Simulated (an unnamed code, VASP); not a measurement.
Ta in VASP and in the unnamed code

File INCAR:

```
SYSTEM = Ta
  PREC = Accurate
  ENCUT = 520
  EDIFF = 1E-7
  ISMEAR = 0
  SIGMA = 0.15
  LREAL = .False.
  LASPH = .True.
  NELM = 100
  ALGO = Fast
  ISIF = 2
  LWAVE = .False.
  LCHARG = .True.
  GGA = PE
  LELF = .True.
  LVHAR = .True.
  NBANDS = 12
```

KPOINTS

```
regular mesh
0
Gamma
  26 26 26
  0 0 0
```

POSCAR

```
Ta
1.0
   -1.5930190273      1.5930190273      1.5266432345
    1.5930190273     -1.5930190273      1.5266432345
    1.5930190273      1.5930190273     -1.5266432345
Ta
1
Direct
    0.0000000000      0.0000000000      0.0000000000
```

Input for the unnamed code:

```yaml
crystal:
  lattice:
    - [-1.5930190273, 1.5930190273, 1.5266432345]
    - [1.5930190273, -1.5930190273, 1.5266432345]
    - [1.5930190273, 1.5930190273, -1.5266432345]
  atoms:
    - { symbol: Ta, position: [0.0, 0.0, 0.0] }
basis:
  ecutwfc: 420
kpoints:
  mp_grid: { grid: [26, 26, 26] }
hamiltonian:
  xc: pbe
scf:
  occupations: { method: gaussian, width: 0.15 }
output:
  forces: true
  stress: true
  eigenvalues: true
```

Change from the starting cell: strain -0.040 along x and y, -0.080 along z, atoms carried along.

Alike in both runs: task single point; functional PBE; k mesh 26 × 26 × 26; occupations gaussian, width 0.15 eV; no spin polarisation.

|  | VASP | unnamed code |
| --- | --- | --- |
| version | VASP 6.6.1 | unnamed code |
| potentials or method | VASP PAW PBE potentials, release 64 (Ta_pv) | scalar-relativistic, plane waves, PAW |
| plane-wave cutoff (eV) | 520 | 420 |
| valence electrons in the cell | 11 | 13 |

The unnamed code gave:

```
gap on the k mesh at the Fermi level (eV)                     : none
pressure (GPa)                                                : 44.0
traceless stress, the component that is largest in VASP (GPa) : 4.70
```

Task: Estimate VASP's values.

Result: gap on the k mesh at the Fermi level (eV): none; pressure (GPa): 44.5; traceless stress, the component that is largest in VASP (GPa): 4.69.

A gap of «none» marks a metal or a gap that the smearing closes. Both programs put the cell under a high pressure, so it lies far from rest at this level. VASP's potentials hold 11 valence electrons a cell and the unnamed code's 13, so a difference there can come from the potentials and not from the codes.

Spin-orbit coupling is off throughout.

How long it took:

- unnamed code: 13 s of wall time on 2 threads of an Intel Xeon at 2.5 GHz (Skylake/Cascade Lake), started by `dft run input.yaml --threads 2 --pin off --max-ram 5120MiB --backend cpu --events-out ev --progress --plain --runs-dir out`.

Each time is that of a single run on a shared host, so it is rough. A time includes anything else that the run computed. The unnamed code was a development build.
